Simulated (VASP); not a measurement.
# Li (Fm-3m) in VASP: a series of runs

Li is run at these levels: PBEsol+D3(BJ); tasks: single point.

All numbers are computed with VASP 6.6.1; they aren't measurements. Logs are shortened: lines on timing, memory, paths and dates and some standing lists are left out, and cuts for length are marked.

## Step 1: The cell of the first run

The structure is cubic, space group Fm-3m (No. 225). Conventional cell: a = 3.795 Å, b = 3.795 Å, c = 3.795 Å, α = 90.00°, β = 90.00°, γ = 90.00°. Within 3.5 Å of Li (site symmetry m-3m) lie 12 Li at 2.68 Å.

This isn't the form of Li at room conditions, which is bcc.

## Step 2: Single point, PBEsol+D3(BJ)

File INCAR:

```
SYSTEM = Li
PREC     = Accurate       ! precision mode
ENCUT    = 750            ! plane-wave cutoff, eV
EDIFF    = 1E-6           ! SCF threshold, eV
ISMEAR   = 0              ! smearing method
SIGMA    = 0.1            ! smearing width, eV
LREAL    = .FALSE.        ! projectors in reciprocal space
LASPH    = .TRUE.         ! aspherical terms in the spheres
NELM     = 120            ! most SCF steps
ALGO     = Normal         ! electronic algorithm
ISIF     = 2              ! what is computed and relaxed
LWAVE    = .FALSE.        ! write WAVECAR
LCHARG   = .FALSE.        ! write CHGCAR
GGA      = PS             ! functional
IVDW     = 12             ! dispersion correction
NBANDS   = 8              ! bands
GGA_COMPAT= .FALSE.
```

File KPOINTS:

```
Automatic mesh
0
G
  18 18 18
  0 0 0
```

File POSCAR:

```
Li
1.0
    0.0000000000      1.8977081253      1.8977081253
    1.8977081253      0.0000000000      1.8977081253
    1.8977081253      1.8977081253      0.0000000000
Li
1
Direct
    0.0000000000      0.0000000000      0.0000000000
```

Potentials or basis: VASP PAW PBE potentials, release 64 (Li_sv).

Command:

```
$ cat potpaw_PBE.64/Li_sv/POTCAR > POTCAR
$ mpirun -np 1 vasp_std > vasp.out
```

OUTCAR:

```text
SYSTEM = Li
   PREC = Accurate
   ENCUT = 750
   EDIFF = 1E-6
   ISMEAR = 0
   LREAL = .FALSE.
   LASPH = .TRUE.
   NELM = 120
   ISIF = 2
   GGA = PS
   IVDW = 12
 IVDW          = 12

 ion  position               nearest neighbor table
   1  0.000  0.000  0.000-

  LATTYP: Found a face centered cubic cell.
 ALAT       =     3.7954162506

  Lattice vectors:

 A1 = (   0.0000000000,   1.8977081253,   1.8977081253)
 A2 = (   1.8977081253,   0.0000000000,   1.8977081253)
 A3 = (   1.8977081253,   1.8977081253,   0.0000000000)

Analysis of symmetry for initial positions (statically):
=====================================================================
 Subroutine PRICEL returns:
 Original cell was already a primitive cell.

 Routine SETGRP: Setting up the symmetry group for a
 face centered cubic supercell.

 Subroutine GETGRP returns: Found 48 space group operations
 (whereof 48 operations were pure point group operations)
 out of a pool of 48 trial point group operations.

The static configuration has the point symmetry O_h .

Analysis of symmetry for dynamics (positions and initial velocities):
=====================================================================
 Subroutine PRICEL returns:
 Original cell was already a primitive cell.

 Routine SETGRP: Setting up the symmetry group for a
 face centered cubic supercell.

 Subroutine GETGRP returns: Found 48 space group operations
 (whereof 48 operations were pure point group operations)
 out of a pool of 48 trial point group operations.

The dynamic configuration has the point symmetry O_h .

 Subroutine INISYM returns: Found 48 space group operations
 (whereof 48 operations are pure point group operations),
 and found     1 'primitive' translations

----------------------------------------------------------------------------------------

                                     Primitive cell

  volume of cell :      13.6684

  direct lattice vectors                    reciprocal lattice vectors
     0.000000000  1.897708125  1.897708125    -0.263475712  0.263475712  0.263475712
     1.897708125  0.000000000  1.897708125     0.263475712 -0.263475712  0.263475712
     1.897708125  1.897708125  0.000000000     0.263475712  0.263475712 -0.263475712

  length of vectors
     2.683764568  2.683764568  2.683764568     0.456353320  0.456353320  0.456353320

  position of ions in fractional coordinates (direct lattice)
     0.000000000  0.000000000  0.000000000

  ion indices of the primitive-cell ions
   primitive index   ion index
                 1           1

----------------------------------------------------------------------------------------

 KPOINTS: Automatic mesh

Automatic generation of k-mesh.
 Grid dimensions read from file:
 generate k-points for:   18   18   18

 Generating k-lattice:

  Cartesian coordinates                     Fractional coordinates (reciprocal lattice)
    -0.014637540  0.014637540  0.014637540     0.055555556  0.000000000  0.000000000
     0.014637540 -0.014637540  0.014637540     0.000000000  0.055555556  0.000000000
     0.014637540  0.014637540 -0.014637540     0.000000000  0.000000000  0.055555556

  Length of vectors
     0.025352962  0.025352962  0.025352962

  Shift w.r.t. Gamma in fractional coordinates (k-lattice)
     0.000000000  0.000000000  0.000000000

 Subroutine IBZKPT returns following result:
 ===========================================

 Found    195 irreducible k-points:

 Following reciprocal coordinates:
            Coordinates               Weight
  0.000000  0.000000  0.000000      1.000000
  0.055556  0.000000  0.000000      8.000000
  0.111111  0.000000  0.000000      8.000000
  0.166667  0.000000  0.000000      8.000000
  0.222222  0.000000  0.000000      8.000000
  0.277778  0.000000  0.000000      8.000000
[... 16 lines left out ...]
 -0.277778  0.055556  0.000000     24.000000
 -0.222222  0.055556  0.000000     24.000000
 [... further k-points ...]
   k-points           NKPTS =    195   k-points in BZ     NKDIM =    195   number of bands    NBANDS=      8
   number of dos      NEDOS =    301   number of ions     NIONS =      1
   total plane-waves  NPLWV =  13824
   dimension x,y,z NGX =    24 NGY =   24 NGZ =   24
   dimension x,y,z NGXF=    48 NGYF=   48 NGZF=   48
   ions per type =               1
   NGX,Y,Z   is equivalent  to a cutoff of  14.87, 14.87, 14.87 a.u.
   NGXF,Y,Z  is equivalent  to a cutoff of  29.73, 29.73, 29.73 a.u.
 SYSTEM =  Li
   PREC   = accura    normal or accurate (medium, high low for compatibility)
   ISTART =      0    job   : 0-new  1-cont  2-samecut
   ICHARG =      2    charge: 1-file 2-atom 10-const
   ISPIN  =      1    spin polarized calculation?
   LNONCOLLINEAR =      F non collinear calculations
   LSORBIT =      F    spin-orbit coupling
   LASPH  =      T    aspherical Exc in radial PAW
   ENCUT  =  750.0 eV  55.12 Ry    7.42 a.u.   5.99  5.99  5.99*2*pi/ulx,y,z
   NELM   =    120;   NELMIN=  2; NELMDL= -5     # of ELM steps
   EDIFF  = 0.1E-05   stopping-criterion for ELM
   LREAL  =      F    real-space projection
   EDIFFG = 0.1E-04   stopping-criterion for IOM
   NSW    =      0    number of steps for IOM
   IBRION =     -1    ionic relax: 0-MD 1-quasi-New 2-CG
   NFREE  =      0    steps in history (QN), initial steepest desc. (CG)
   ISIF   =      2    stress and relaxation
   ISYM   =      2    0-nonsym 1-usesym 2-fastsym
   POTIM  = 0.5000    time-step for ionic-motion
   TEBEG  =    0.0;   TEEND  =   0.0 temperature during run
   PSTRESS=    0.0 pullay stress
   NELECT =       3.0000    total number of electrons
   NUPDOWN=      -1.0000    fix difference up-down
   EMIN   =  10.00;   EMAX   =-10.00  energy-range for DOS
   EFERMI =   0.00;   METHOD = LEGACY
   ISMEAR =     0;   SIGMA  =   0.10  broadening in eV -4-tet -1-fermi 0-gaus
   EFERMI_NEDOS =   21; number of points for ismear=-14 and -15
   IALGO  =     38    algorithm
   IMIX   =      4    mixing-type and parameters
     AMIX     =   0.40;   BMIX     =  1.00
     AMIX_MAG =   1.60;   BMIX_MAG =  1.00
  volume/ion in A,a.u.               =      13.67        92.24
  Fermi-wavevector in a.u.,A,eV,Ry     =   0.987512  1.866128 13.268136  0.975180
  Thomas-Fermi vector in A             =   2.118972
   LORBIT       =      0    0 simple, 1 ext, 2 COOP (PROOUT), +10 PAW based schemes
   GGA     = PS    functional components
   LHFCALC =     F    Hartree Fock is set to
   AEXX    =    0.0000 exact exchange contribution
   IVDW    =    12    specifies the selected vdW correction
   LEPSILON=     F    determine dielectric tensor
   LRPA    =     F    only Hartree local field effects (RPA)
 non-spin polarized calculation
 Gauss-broadening in eV      SIGMA  =   0.10
  energy-cutoff  :      750.00
  volume of cell :       13.67
 maximum number of plane-waves:       650
   NGX = 11   NGY = 11   NGZ = 11

 number of electron       2.9999999 magnetization

 Free energy of the ion-electron system (eV)
  ---------------------------------------------------
  ext. energy  EPLUGINS =         0.00000000
  ---------------------------------------------------
  free energy    TOTEN  =        -1.81575953 eV

  energy without entropy =       -1.81429061  energy(sigma->0) =       -1.81502507

 E-fermi :   1.9087     XC(G=0):  -8.0559

 val. band max:        1.8933094990   @ k =   0.4444   0.2778   0.0000
 cond. band min:       1.9359994162   @ k =   0.5000   0.2222   0.0556
 fundamental gap:      0.0426899172
 Fermi energy:         1.9086546754

 k-point     1 :       0.0000    0.0000    0.0000
  band No.  band energies     occupation
      1     -43.4053      2.00000
      2      -2.0692      2.00000
      3      20.7679      0.00000
      4      20.7679      0.00000
      5      20.7679      0.00000
      6      25.3891      0.00000
      7      25.3891      0.00000
      8      25.3891      0.00000

 k-point     2 :       0.0556    0.0000    0.0000
  band No.  band energies     occupation
      1     -43.4028      2.00000
      2      -2.0095      2.00000
      3      19.9017      0.00000
      4      20.5808      0.00000
      5      20.5808      0.00000
      6      24.6010      0.00000
      7      25.7093      0.00000
      8      25.7093      0.00000

 k-point     3 :       0.1111    0.0000    0.0000
  band No.  band energies     occupation
      1     -43.3956      2.00000
      2      -1.8275      2.00000
      3      17.9250      0.00000
      4      20.1500      0.00000
      5      20.1500      0.00000
      6      24.4697      0.00000
      7      26.4696      0.00000
      8      26.4696      0.00000

 k-point     4 :       0.1667    0.0000    0.0000
  band No.  band energies     occupation
      1     -43.3845      2.00000
      2      -1.5241      2.00000
      3      15.6776      0.00000
      4      19.6697      0.00000
      5      19.6697      0.00000
      6      24.7732      0.00000
      7      27.0411      0.00000
      8      27.0412      0.00000

 k-point     5 :       0.2222    0.0000    0.0000
  band No.  band energies     occupation
      1     -43.3709      2.00000
      2      -1.0984      2.00000
      3      13.4771      0.00000
      4      19.2452      0.00000
      5      19.2452      0.00000
      6      25.1336      0.00000
      7      26.5258      0.00000
      8      26.5258      0.00000
[... 177 lines left out ...]
 k-point    22 :      -0.3333    0.0556    0.0000
  band No.  band energies     occupation
      1     -43.3373      2.00000
      2       0.3831      2.00000
      3       9.0416      0.00000
      4      17.5674      0.00000
      5      19.1202      0.00000
      6      23.1512      0.00000
      7      23.9639      0.00000
      8      26.8990      0.00000

 k-point    23 :      -0.2778    0.0556    0.0000
  band No.  band energies     occupation
      1     -43.3501      2.00000
      2      -0.2906      2.00000
      3      10.7977      0.00000
      4      17.6477      0.00000
      5      19.5424      0.00000
      6      23.9404      0.00000
      7      24.6176      0.00000
      8      27.0182      0.00000

 k-point    24 :      -0.2222    0.0556    0.0000
  band No.  band energies     occupation
      1     -43.3644      2.00000
      2      -0.8722      2.00000
      3      12.7753      0.00000
      4      17.8764      0.00000
      5      19.9730      0.00000
      6      24.6665      0.00000
      7      25.5115      0.00000
      8      26.5806      0.00000

 [... further k-points ...]

------------------------ aborting loop because EDIFF is reached ----------------------------------------

 Edisp (eV)   -0.22371

 E8    (eV) :    -0.1435

  FORCE on cell =-STRESS in cart. coord.  units (eV):
  Direction    XX          YY          ZZ          XY          YZ          ZX
  --------------------------------------------------------------------------------------
  -------------------------------------------------------------------------------------
  Total       0.62022     0.62022     0.62022    -0.00000     0.00000     0.00000
  in kB      72.70070    72.70070    72.70070    -0.00000     0.00000     0.00000
  external pressure =       72.70 kB  Pullay stress =        0.00 kB

 VOLUME and BASIS-vectors are now :
 -----------------------------------------------------------------------------
  energy-cutoff  :      750.00
  volume of cell :       13.67
      direct lattice vectors                 reciprocal lattice vectors
     0.000000000  1.897708125  1.897708125    -0.263475712  0.263475712  0.263475712
     1.897708125  0.000000000  1.897708125     0.263475712 -0.263475712  0.263475712
     1.897708125  1.897708125  0.000000000     0.263475712  0.263475712 -0.263475712

 POSITION                                       TOTAL-FORCE (eV/Angst)
 -----------------------------------------------------------------------------------
      0.00000      0.00000      0.00000         0.000000      0.000000      0.000000
 -----------------------------------------------------------------------------------
    total drift:                               -0.000000      0.000000      0.000000

  FREE ENERGIE OF THE ION-ELECTRON SYSTEM (eV)
  ---------------------------------------------------
  free  energy   TOTEN  =        -2.0394706677 eV

  energy  without entropy=       -2.0380017444  energy(sigma->0) =       -2.03873621
```

It took 16 s on 1 thread of Intel Xeon 8481C, shared host; peak memory 0.16 GiB.

What came out:

* Free energy: -2.0395 eV
* Pressure: 7.3 GPa
* Band gap on the k mesh: zero (an odd number of electrons rules out a gap without spin polarisation)
* Dispersion energy per atom: -0.224 eV

Caveat: the cell stands under pressure; the PAW data sets were made with another functional, which shifts forces and pressure a little.

## Step 3: Single point, PBEsol+D3(BJ)

This run uses another cell than the first one, of 14.93 Å³/atom.

File INCAR:

```
SYSTEM = Li
ALGO = Normal ; EDIFF = 1E-6
ENCUT = 750 ; GGA = PS
GGA_COMPAT = .FALSE. ; ISIF = 2
ISMEAR = 0 ; IVDW = 12
LASPH = .TRUE. ; LCHARG = .TRUE.
LELF = .TRUE. ; LREAL = .FALSE.
LVHAR = .TRUE. ; LWAVE = .FALSE.
NBANDS = 8 ; NELM = 120
PREC = Accurate ; SIGMA = 0.1
```

File KPOINTS:

```
k-points
0
G
  18 18 18
  0 0 0
```

File POSCAR:

```
Li
1.0
    0.0000000000      1.9543018576      1.9543018576
    1.9543018576      0.0000000000      1.9543018576
    1.9543018576      1.9543018576      0.0000000000
Li
1
Direct
    0.0000000000      0.0000000000      0.0000000000
```

Potentials or basis: VASP PAW PBE potentials, release 64 (Li_sv).

Command:

```
$ cat potpaw_PBE.64/Li_sv/POTCAR > POTCAR
$ mpirun -np 1 vasp_std > vasp.out
```

Run time: 24 s. Hardware: 1 thread of Intel Xeon (Emerald Rapids), shared host; peak memory 0.18 GiB.

Results (log left out):

```yaml
Free_energy: -2.0863 eV
Pressure: 4.3 GPa
Band_gap_on_the_k_mesh: zero (an odd number of electrons rules out a gap without spin polarisation)
Dispersion_energy_per_atom: -0.204 eV
```

Levels at points of the mesh, in eV from the Fermi level:
```csv
k point,band 1,band 2,band 3,band 4,band 5,band 6
"(0.00, 0.00, 0.00)",-45.43,-3.91,17.76,17.76,17.76,22.18
"(0.50, 0.00, 0.00)",-45.37,-0.17,4.09,15.61,15.61,20.12
"(0.50, 0.50, 0.00)",-45.35,1.77,5.93,10.34,10.34,12.82
```

Caveat: the cell stands under pressure; the PAW data sets were made with another functional, which shifts forces and pressure a little.

The gap in the log of VASP goes by the Fermi energy; the results here count the filled bands.